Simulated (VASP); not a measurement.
Here is a VASP 6.6.1 calculation.

INCAR

```
SYSTEM = SnC2
PREC = Accurate
ENCUT = 520
EDIFF = 1E-6
ISMEAR = 0
SIGMA = 0.1
LREAL = .False.
LASPH = .True.
NELM = 80
ALGO = Normal
ISIF = 2
LWAVE = .False.
LCHARG = .False.
GGA = PS
NBANDS = 18
```

Contents of KPOINTS:

```
regular mesh
0
Gamma
  16 16 16
  0 0 0
```

The input POSCAR:

```
SnC2
1.0
   -1.6922695351      2.1470136689      2.8623080921
    1.6922695351     -2.1470136689      2.8623080921
    1.6922695351      2.1470136689     -2.8623080921
Sn C
1 2
Direct
    0.0000000000      0.0000000000      0.0000000000
    0.3449621300      0.5000000000      0.8449621300
    0.6550378700      0.5000000000      0.1550378700
```

Potentials or basis: VASP PAW PBE potentials, release 64 (Sn_d, C).

Run with:

```sh
$ cat potpaw_PBE.64/Sn_d/POTCAR potpaw_PBE.64/C/POTCAR > POTCAR
$ mpirun -np 1 vasp_std > vasp.out
```

(1) Estimate the largest force.

(2) Estimate the band gap on the k mesh.

(3) What does it give for the pressure?

## Answers

(1) 0.082 eV/Å.

(2) zero (bands 11 and 12 overlap by 2.51 eV).

(3) 0.1 GPa.

Caveat: the PAW data sets were made with another functional, which shifts forces and pressure a little; spin-orbit coupling is left out, which moves the levels of the heavy elements.

The PBEsol single point behind this (3 atoms in its input) took 9.9 min of wall time on one MPI rank of Intel Xeon Platinum 8259CL (Skylake/Cascade Lake). The host was shared with other jobs.
